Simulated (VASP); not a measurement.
The system is CoO.

```xyz
2
Lattice="2.6515 0.0000 0.0000 0.0000 2.6515 0.0000 0.0000 0.0000 2.6515" Properties=species:S:1:pos:R:3 pbc="T T T"
Co    0.0000    0.0000    0.0000
O     1.3257    1.3257    1.3257
```

```yaml
Program: VASP 6.6.1
Task: relaxation of cell and atoms
Functional: r2SCAN
Potentials_or_basis: VASP PAW PBE potentials, release 64 (Co, O)
Cutoff: 660 eV
k_mesh: 7 × 7 × 7
Occupations: fermi-dirac, width 0.0175 eV
Spin: no spin polarisation
```

At the start: pressure -27.4 GPa; volume 9.32 Å³/atom.

Question: How do energy, volume and symmetry change on relaxing?

Answer: Over 6 steps the energy falls by 121.3 meV/atom and the volume is 8.08 Å³/atom (-13.3 %); space group Pm-3m (No. 221, to 0.1 Å) before and after.

Step by step:
```
step  energy change (eV)  largest force (eV/Å)  pressure (GPa)  volume (Å³)
   1              0.0000                0.0000          -27.36        18.64
   2             -0.1052                0.0000           32.40        14.67
   3             -0.2426                0.0000           -0.42        16.18
   4             -0.2426                0.0000            0.35        16.14
   5             -0.2426                0.0000           -0.31        16.18
   6             -0.2427                0.0000            0.01        16.16
```

Final structure:
```yaml
crystal:
  lattice:
    - [2.52819, 0.00000, 0.00000]
    - [0.00000, 2.52819, 0.00000]
    - [0.00000, 0.00000, 2.52819]
  atoms:
    - { symbol: Co, position: [0.00000, 0.00000, 0.00000] }
    - { symbol: O, position: [0.50000, 0.50000, 0.50000] }
```

Caveat: the PAW data sets were made with another functional, which shifts forces and pressure a little; an odd number of electrons without spin polarisation forces a metal; a magnetic or distorted state may lie lower; the run has no spin polarisation.

The r2SCAN cell relaxation behind this (2 atoms in its input) needed 1.8 min on one MPI rank of Intel Xeon 8481C. The command was `mpirun -np 1 vasp_std > vasp.out`. The host was shared with other jobs.
